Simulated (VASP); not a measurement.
SnO (rocksalt type): electric field gradients with PBE

Crystal: SnO (rocksalt type).

```
CELL_PARAMETERS angstrom
0.00000 2.51560 2.51560
2.51560 0.00000 2.51560
2.51560 2.51560 0.00000
ATOMIC_POSITIONS crystal
Sn 0.00000 0.00000 0.00000
O 0.50000 0.50000 0.50000
```

This cell differs from its parent crystal: volume scaled by 0.95.

```
Program                : VASP 6.6.1
Task                   : electric field gradients
Functional             : PBE
Potentials or basis    : VASP PAW PBE potentials, release 64 (Sn_d, O)
Cutoff                 : 520 eV
k mesh                 : 14 × 14 × 14
Occupations            : fermi-dirac, width 0.03 eV
Spin                   : no spin polarisation
Dipole correction      : no
Further INCAR settings : ALGO = Normal; EDIFF = 1e-08; NBANDS = 17
```

```
Pressure               : 5.3 GPa
Band gap on the k mesh : 0.08 eV, direct
```

Levels at points of the mesh, in eV from the valence-band top:
| k point | band 6 | band 7 | band 8 | band 9 | band 10 | band 11 | band 12 | band 13 | band 14 | band 15 |
| --- | --- | --- | --- | --- | --- | --- | --- | --- | --- | --- |
| (0.00, 0.00, 0.00) | -19.05 | -6.84 | -3.58 | -3.58 | -3.58 | 7.83 | 7.83 | 7.83 | 10.01 | 10.01 |
| (0.50, 0.00, 0.00) | -18.37 | -8.74 | -3.37 | -3.37 | -0.97 | 0.72 | 4.27 | 4.27 | 9.58 | 14.11 |
| (0.50, 0.50, 0.00) | -17.82 | -6.84 | -4.74 | -4.71 | -4.71 | 3.46 | 4.97 | 5.85 | 5.85 | 13.88 |

It took 41 s on 1 thread of Intel(R) Xeon(R) 6975P-C (Granite Rapids) (shared host), peak memory 0.19 GiB.

Caveat: without QUAD_EFG the Cq values of the log hold for a quadrupole moment of 1 mb, not for the nuclei; spin-orbit coupling is left out, which moves the levels of the heavy elements. A k mesh can miss the band edges.
